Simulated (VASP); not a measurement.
# SrB (Pm-3m) in VASP: further runs

Runs on SrB. Level: PBE. Tasks: single point.

All numbers are computed with VASP 6.6.1; they aren't measurements. Logs are shortened: lines on timing, memory, paths and dates and some standing lists are left out, and cuts for length are marked.

## 1. The cell of the first run

It takes space group Pm-3m (No. 221, cubic). The conventional cell has a = 3.501 Å, b = 3.501 Å, c = 3.501 Å, α = 90.00°, β = 90.00°, γ = 90.00°. Sr (site symmetry m-3m) has 8 B at 3.03 Å and 6 Sr at 3.50 Å within 4.0 Å. Within 4.0 Å of B (site symmetry m-3m) lie 8 Sr at 3.03 Å and 6 B at 3.50 Å.

The cell was generated, and may not be a known phase.

## 2. Single point, PBE

File INCAR:

```
SYSTEM = SrB
PREC     = Accurate       ! precision mode
ENCUT    = 500            ! plane-wave cutoff, eV
EDIFF    = 1E-6           ! SCF threshold, eV
ISMEAR   = 0              ! smearing method
SIGMA    = 0.1            ! smearing width, eV
LREAL    = .FALSE.        ! projectors in reciprocal space
LASPH    = .TRUE.         ! aspherical terms in the spheres
NELM     = 120            ! most SCF steps
ALGO     = Normal         ! electronic algorithm
ISIF     = 2              ! what is computed and relaxed
LWAVE    = .FALSE.        ! write WAVECAR
LCHARG   = .FALSE.        ! write CHGCAR
GGA      = PE             ! functional
NBANDS   = 14             ! bands
GGA_COMPAT= .FALSE.
```

File KPOINTS:

```
Automatic mesh
0
G
  16 16 16
  0 0 0
```

File POSCAR:

```
SrB
1.0
    3.5010063366      0.0000000000      0.0000000000
    0.0000000000      3.5010063366      0.0000000000
    0.0000000000      0.0000000000      3.5010063366
Sr B
1 1
Direct
    0.0000000000      0.0000000000      0.0000000000
    0.5000000000      0.5000000000      0.5000000000
```

Potentials or basis: VASP PAW PBE potentials, release 64 (Sr_sv, B).

Run with:

```sh
> cat potpaw_PBE.64/Sr_sv/POTCAR potpaw_PBE.64/B/POTCAR > POTCAR
> mpirun -np 1 vasp_std > vasp.out
```

OUTCAR:

```text
SYSTEM = SrB
   PREC = Accurate
   ENCUT = 500
   EDIFF = 1E-6
   ISMEAR = 0
   LREAL = .FALSE.
   LASPH = .TRUE.
   NELM = 120
   ISIF = 2
   GGA = PE

 ion  position               nearest neighbor table
   1  0.000  0.000  0.000-   2 3.03   2 3.03   2 3.03   2 3.03   2 3.03   2 3.03   2 3.03   2 3.03

   2  0.500  0.500  0.500-   1 3.03   1 3.03   1 3.03   1 3.03   1 3.03   1 3.03   1 3.03   1 3.03

  LATTYP: Found a simple cubic cell.
 ALAT       =     3.5010063366

  Lattice vectors:

 A1 = (   3.5010063366,   0.0000000000,   0.0000000000)
 A2 = (   0.0000000000,   3.5010063366,   0.0000000000)
 A3 = (   0.0000000000,   0.0000000000,   3.5010063366)

Analysis of symmetry for initial positions (statically):
=====================================================================
 Subroutine PRICEL returns:
 Original cell was already a primitive cell.

 Routine SETGRP: Setting up the symmetry group for a
 simple cubic supercell.

 Subroutine GETGRP returns: Found 48 space group operations
 (whereof 48 operations were pure point group operations)
 out of a pool of 48 trial point group operations.

The static configuration has the point symmetry O_h .

Analysis of symmetry for dynamics (positions and initial velocities):
=====================================================================
 Subroutine PRICEL returns:
 Original cell was already a primitive cell.

 Routine SETGRP: Setting up the symmetry group for a
 simple cubic supercell.

 Subroutine GETGRP returns: Found 48 space group operations
 (whereof 48 operations were pure point group operations)
 out of a pool of 48 trial point group operations.

The dynamic configuration has the point symmetry O_h .

 Subroutine INISYM returns: Found 48 space group operations
 (whereof 48 operations are pure point group operations),
 and found     1 'primitive' translations

----------------------------------------------------------------------------------------

                                     Primitive cell

  volume of cell :      42.9120

  direct lattice vectors                    reciprocal lattice vectors
     3.501006337  0.000000000  0.000000000     0.285632159  0.000000000  0.000000000
     0.000000000  3.501006337  0.000000000     0.000000000  0.285632159  0.000000000
     0.000000000  0.000000000  3.501006337     0.000000000  0.000000000  0.285632159

  length of vectors
     3.501006337  3.501006337  3.501006337     0.285632159  0.285632159  0.285632159

  position of ions in fractional coordinates (direct lattice)
     0.000000000  0.000000000  0.000000000
     0.500000000  0.500000000  0.500000000

  ion indices of the primitive-cell ions
   primitive index   ion index
                 1           1
                 2           2

----------------------------------------------------------------------------------------

 KPOINTS: Automatic mesh

Automatic generation of k-mesh.
 Grid dimensions read from file:
 generate k-points for:   16   16   16

 Generating k-lattice:

  Cartesian coordinates                     Fractional coordinates (reciprocal lattice)
     0.017852010  0.000000000  0.000000000     0.062500000  0.000000000  0.000000000
     0.000000000  0.017852010  0.000000000     0.000000000  0.062500000  0.000000000
     0.000000000  0.000000000  0.017852010     0.000000000  0.000000000  0.062500000

  Length of vectors
     0.017852010  0.017852010  0.017852010

  Shift w.r.t. Gamma in fractional coordinates (k-lattice)
     0.000000000  0.000000000  0.000000000

 Subroutine IBZKPT returns following result:
 ===========================================

 Found    165 irreducible k-points:

 Following reciprocal coordinates:
            Coordinates               Weight
  0.000000  0.000000  0.000000      1.000000
  0.062500  0.000000  0.000000      6.000000
  0.125000  0.000000  0.000000      6.000000
  0.187500  0.000000  0.000000      6.000000
  0.250000  0.000000  0.000000      6.000000
  0.312500  0.000000  0.000000      6.000000
[... 16 lines left out ...]
  0.437500  0.125000  0.000000     24.000000
  0.500000  0.125000  0.000000     12.000000
 [... further k-points ...]
   k-points           NKPTS =    165   k-points in BZ     NKDIM =    165   number of bands    NBANDS=     14
   number of dos      NEDOS =    301   number of ions     NIONS =      2
   total plane-waves  NPLWV =  21952
   dimension x,y,z NGX =    28 NGY =   28 NGZ =   28
   dimension x,y,z NGXF=    56 NGYF=   56 NGZF=   56
   ions per type =               1   1
   NGX,Y,Z   is equivalent  to a cutoff of  13.30, 13.30, 13.30 a.u.
   NGXF,Y,Z  is equivalent  to a cutoff of  26.59, 26.59, 26.59 a.u.
 SYSTEM =  SrB
   PREC   = accura    normal or accurate (medium, high low for compatibility)
   ISTART =      0    job   : 0-new  1-cont  2-samecut
   ICHARG =      2    charge: 1-file 2-atom 10-const
   ISPIN  =      1    spin polarized calculation?
   LNONCOLLINEAR =      F non collinear calculations
   LSORBIT =      F    spin-orbit coupling
   LASPH  =      T    aspherical Exc in radial PAW
   ENCUT  =  500.0 eV  36.75 Ry    6.06 a.u.   6.38  6.38  6.38*2*pi/ulx,y,z
   NELM   =    120;   NELMIN=  2; NELMDL= -5     # of ELM steps
   EDIFF  = 0.1E-05   stopping-criterion for ELM
   LREAL  =      F    real-space projection
   EDIFFG = 0.1E-04   stopping-criterion for IOM
   NSW    =      0    number of steps for IOM
   IBRION =     -1    ionic relax: 0-MD 1-quasi-New 2-CG
   NFREE  =      0    steps in history (QN), initial steepest desc. (CG)
   ISIF   =      2    stress and relaxation
   ISYM   =      2    0-nonsym 1-usesym 2-fastsym
   POTIM  = 0.5000    time-step for ionic-motion
   TEBEG  =    0.0;   TEEND  =   0.0 temperature during run
   PSTRESS=    0.0 pullay stress
   NELECT =      13.0000    total number of electrons
   NUPDOWN=      -1.0000    fix difference up-down
   EMIN   =  10.00;   EMAX   =-10.00  energy-range for DOS
   EFERMI =   0.00;   METHOD = LEGACY
   ISMEAR =     0;   SIGMA  =   0.10  broadening in eV -4-tet -1-fermi 0-gaus
   EFERMI_NEDOS =   21; number of points for ismear=-14 and -15
   IALGO  =     38    algorithm
   IMIX   =      4    mixing-type and parameters
     AMIX     =   0.40;   BMIX     =  1.00
     AMIX_MAG =   1.60;   BMIX_MAG =  1.00
  volume/ion in A,a.u.               =      21.46       144.79
  Fermi-wavevector in a.u.,A,eV,Ry     =   1.099503  2.077759 16.448174  1.208907
  Thomas-Fermi vector in A             =   2.235899
   LORBIT       =      0    0 simple, 1 ext, 2 COOP (PROOUT), +10 PAW based schemes
   GGA     = PE    functional components
   LHFCALC =     F    Hartree Fock is set to
   AEXX    =    0.0000 exact exchange contribution
   IVDW    =     0    specifies the selected vdW correction
   LEPSILON=     F    determine dielectric tensor
   LRPA    =     F    only Hartree local field effects (RPA)
 non-spin polarized calculation
 Gauss-broadening in eV      SIGMA  =   0.10
  energy-cutoff  :      500.00
  volume of cell :       42.91
 maximum number of plane-waves:      1108
 NGX is ok and might be reduce to    28
   NGX = 13   NGY = 13   NGZ = 13

 number of electron      13.0000000 magnetization

 Free energy of the ion-electron system (eV)
  ---------------------------------------------------
  ext. energy  EPLUGINS =         0.00000000
  ---------------------------------------------------
  free energy    TOTEN  =        -6.47607648 eV

  energy without entropy =       -6.46881509  energy(sigma->0) =       -6.47244578

 E-fermi :   2.8235     XC(G=0):  -9.5256

 val. band max:        2.8159979264   @ k =   0.1875   0.1875   0.0625
 cond. band min:       2.8354037960   @ k =   0.4375   0.3750   0.3125
 fundamental gap:      0.0194058695
 Fermi energy:         2.8234555806

 k-point     1 :       0.0000    0.0000    0.0000
  band No.  band energies     occupation
      1     -31.9622      2.00000
      2     -13.7192      2.00000
      3     -13.7192      2.00000
      4     -13.7192      2.00000
      5      -4.3488      2.00000
      6       4.4326      0.00000
      7       4.4326      0.00000
      8       5.0254      0.00000
      9       5.0254      0.00000
     10       5.0254      0.00000
     11       9.6225      0.00000
     12      10.1642      0.00000
     13      10.1642      0.00000
     14      10.1642      0.00000

 k-point     2 :       0.0625    0.0000    0.0000
  band No.  band energies     occupation
      1     -31.9599      2.00000
      2     -13.7510      2.00000
      3     -13.7163      2.00000
      4     -13.7163      2.00000
      5      -4.2934      2.00000
      6       4.1133      0.00000
      7       4.4638      0.00000
      8       4.9872      0.00000
      9       4.9872      0.00000
     10       5.2974      0.00000
     11       9.7520      0.00000
     12      10.1804      0.00000
     13      10.1840      0.00000
     14      10.1840      0.00000

 k-point     3 :       0.1250    0.0000    0.0000
  band No.  band energies     occupation
      1     -31.9532      2.00000
      2     -13.8401      2.00000
      3     -13.7081      2.00000
      4     -13.7081      2.00000
      5      -4.1323      2.00000
      6       3.5255      0.00000
      7       4.5554      0.00000
      8       4.8798      0.00000
      9       4.8798      0.00000
     10       5.7916      0.00000
     11      10.0841      0.00000
     12      10.2272      0.00000
     13      10.2469      0.00000
     14      10.2469      0.00000
[... 324 lines left out ...]
 k-point    23 :       0.4375    0.1250    0.0000
  band No.  band energies     occupation
      1     -31.8942      2.00000
      2     -14.4322      2.00000
      3     -13.7524      2.00000
      4     -13.6356      2.00000
      5      -2.4423      2.00000
      6       0.5409      2.00000
      7       3.7372      0.00000
      8       4.2635      0.00000
      9       5.6669      0.00000
     10       9.8777      0.00000
     11       9.8895      0.00000
     12      10.2897      0.00000
     13      10.8098      0.00000
     14      12.1370      0.00000

 k-point    24 :       0.5000    0.1250    0.0000
  band No.  band energies     occupation
      1     -31.8918      2.00000
      2     -14.4584      2.00000
      3     -13.7490      2.00000
      4     -13.6326      2.00000
      5      -2.3277      2.00000
      6       0.3781      2.00000
      7       3.7319      0.00000
      8       4.2368      0.00000
      9       5.6872      0.00000
     10       9.9784      0.00000
     11      10.1250      0.00000
     12      10.4024      0.00000
     13      10.7247      0.00000
     14      12.0161      0.00000

 [... further k-points ...]

------------------------ aborting loop because EDIFF is reached ----------------------------------------

  FORCE on cell =-STRESS in cart. coord.  units (eV):
  Direction    XX          YY          ZZ          XY          YZ          ZX
  --------------------------------------------------------------------------------------
  -------------------------------------------------------------------------------------
  Total        0.0487644      0.0487644      0.0487644      0.0000000     -0.0000000     -0.0000000
  in kB        1.8206864      1.8206864      1.8206864      0.0000000     -0.0000000     -0.0000000
  external PRESSURE =       1.8206864 kB  Pullay stress =       0.0000000 kB

 VOLUME and BASIS-vectors are now :
 -----------------------------------------------------------------------------
  energy-cutoff  :      500.00
  volume of cell :       42.91
      direct lattice vectors                 reciprocal lattice vectors
     3.501006337  0.000000000  0.000000000     0.285632159  0.000000000  0.000000000
     0.000000000  3.501006337  0.000000000     0.000000000  0.285632159  0.000000000
     0.000000000  0.000000000  3.501006337     0.000000000  0.000000000  0.285632159

 POSITION                                       TOTAL-FORCE (eV/Angst)
 -----------------------------------------------------------------------------------
      0.00000      0.00000      0.00000         0.000000      0.000000      0.000000
      1.75050      1.75050      1.75050         0.000000      0.000000      0.000000
 -----------------------------------------------------------------------------------
    total drift:                               -0.000000      0.000000     -0.000000

  FREE ENERGIE OF THE ION-ELECTRON SYSTEM (eV)
  ---------------------------------------------------
  free  energy   TOTEN  =        -6.4760764800 eV

  energy  without entropy=       -6.4688150894  energy(sigma->0) =       -6.47244578
```

Run time: 1.9 min. Hardware: 1 thread of Intel Xeon (Emerald Rapids), shared host; peak memory 0.23 GiB.

What came out:

```yaml
Free_energy: -6.4761 eV
Pressure: 0.2 GPa
Band_gap_on_the_k_mesh: zero (an odd number of electrons rules out a gap without spin polarisation)
```

Levels at points of the mesh, in eV from the Fermi level:
```tsv
k point	band 4	band 5	band 6	band 7	band 8	band 9	band 10	band 11
(0.00, 0.00, 0.00)	-16.54	-7.17	1.61	1.61	2.20	2.20	2.20	6.80
(0.50, 0.00, 0.00)	-16.47	-5.13	-2.71	1.27	1.27	2.68	7.52	7.81
(0.50, 0.50, 0.00)	-16.40	-5.35	-0.40	-0.40	2.06	2.82	5.08	5.08
(0.50, 0.50, 0.50)	-17.02	-3.65	-1.87	-1.87	-1.87	7.66	7.66	7.66
```

Caveat: an odd number of electrons without spin polarisation forces a metal; a magnetic or distorted state may lie lower.

[end of part 1 of 2]

The gap in the log of VASP goes by the Fermi energy; the results here count the filled bands.